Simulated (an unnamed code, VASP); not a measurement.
One calculation of Cl, two programs

```
CELL_PARAMETERS angstrom
0.00000 2.08739 2.08739
2.08739 0.00000 2.08739
2.08739 2.08739 0.00000
ATOMIC_POSITIONS crystal
Cl 0.00000 0.00000 0.00000
```

Alike in both runs: functional LDA; k mesh 15 × 15 × 15; occupations fermi-dirac, width 0.1 eV; no spin polarisation.

The unnamed code relaxed the structure, and its values are those at the end. VASP's run is a single point on that final structure, the one shown.

|  | VASP | unnamed code |
| --- | --- | --- |
| version | VASP 6.6.1 | unnamed code |
| potentials or method | VASP PAW LDA potentials, release 64 (Cl) | PAW with the unnamed code's default frozen-core files, scalar-relativistic |
| plane-wave cutoff (eV) | 500 | 420 |
| valence electrons in the cell | 7 | 7 |

VASP gave:

| Property | Result |
| --- | --- |
| pressure (GPa) | -0.1 |

Q: What did the unnamed code give for the same quantities?

A: Pressure (GPa): 0.0.

LDA's correlation is that of Perdew and Zunger in VASP and of Perdew and Wang (1992) in the unnamed code.

Cost of the runs:

- unnamed code: 5.1 s of wall time on 1 thread of an Arm Neoverse V2, started by `dft run input.yaml --threads 1 --pin off --max-ram 3584MiB --backend cpu --events-out ev --progress --plain --runs-dir out`.

Each time is that of a single run on a shared host, so it is rough. The unnamed code's time covers its whole relaxation, of 5 steps. The unnamed code was a development build. These times show the scale of the cost.
